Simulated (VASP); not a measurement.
Crystal: SrO.

```
Sr O
1.0
     0.00000    2.58066    2.58066
     2.58066    0.00000    2.58066
     2.58066    2.58066    0.00000
Sr O
1 1
Direct
  0.00000 0.00000 0.00000
  0.50000 0.50000 0.50000
```

| Quantity | Value |
| --- | --- |
| Program | VASP 6.6.1 |
| Task | relaxation of cell and atoms |
| Functional | PBE |
| Potentials or basis | VASP PAW PBE potentials, release 64 (Sr_sv, O) |
| Cutoff | 600 eV |
| k mesh | 8 × 8 × 8 |
| Occupations | gaussian, width 0.02 eV |
| Spin | no spin polarisation |

At the start: pressure 2.2 GPa; volume 17.19 Å³/atom.

Task: How do energy, volume and symmetry change on relaxing?

Result: Over 3 steps the energy falls by 2.9 meV/atom and the volume is 17.61 Å³/atom (+2.5 %); space group Fm-3m (No. 225, to 0.1 Å) before and after.

Step by step:
```
step  energy change (eV)  largest force (eV/Å)  pressure (GPa)  volume (Å³)
   1              0.0000                0.0000            2.19        34.37
   2             -0.0049                0.0000           -0.75        35.55
   3             -0.0057                0.0000            0.00        35.23
```

Final structure:
```
Sr O
1.0
     0.00000    2.60188    2.60188
     2.60188    0.00000    2.60188
     2.60188    2.60188    0.00000
Sr O
1 1
Direct
  0.00000 0.00000 0.00000
  0.50000 0.50000 0.50000
```

Timing: the PBE cell relaxation behind this (2 atoms in its input) needed 50 s of wall time on one MPI rank of Intel Xeon 8481C. Launch command: `mpirun -np 1 vasp_std > vasp.out`. The host was shared, so the time is rough.
